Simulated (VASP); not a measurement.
Set up this calculation in VASP 6.6.1, as the native input.

* Task: single point
* Functional: PBE
* Potentials or basis: VASP PAW PBE potentials, release 64 (Ge_d, Be)
* Cutoff: 600 eV
* k mesh: 6 × 6 × 6
* Occupations: methfessel-paxton, width 0.001 eV
* Spin: no spin polarisation
* Dipole correction: no
* Further INCAR settings: ALGO = Normal; EDIFF = 1e-06; NBANDS = 16

The structure of Be2Ge lies in POSCAR:

```
Be2Ge
1.0
    0.0000000000      2.6783040144      2.6783040144
    2.6783040144      0.0000000000      2.6783040144
    2.6783040144      2.6783040144      0.0000000000
Ge Be
1 2
Direct
    0.0000000000      0.0000000000      0.0000000000
    0.2500000000      0.2500000000      0.2500000000
    0.7500000000      0.7500000000      0.7500000000
```

The input as run:

INCAR

```
  ALGO = Normal
  EDIFF = 1E-6
  ENCUT = 600
  GGA = PE
  GGA_COMPAT = F
  ISIF = 2
  ISMEAR = 1
  LASPH = T
  LCHARG = F
  LREAL = F
  LWAVE = F
  NBANDS = 16
  NELM = 120
  PREC = Accurate
  SIGMA = 0.001
```

KPOINTS

```
k-points
0
Gamma
  6 6 6
```

Potentials or basis: VASP PAW PBE potentials, release 64 (Ge_d, Be).

The run is started by

```sh
$ cat potpaw_PBE.64/Ge_d/POTCAR potpaw_PBE.64/Be/POTCAR > POTCAR
$ mpirun -np 1 vasp_std > vasp.out
```

Results of the run:

The pressure is 0.8 GPa. The band gap on the k mesh is zero (bands 9 and 10 overlap by 0.60 eV).

Caveat: the structure was generated, so it needn't be the stable form of Be2Ge.

Run time: 15 s on 1 thread of Intel Xeon 8481C, on a shared host, peak memory 0.17 GiB.
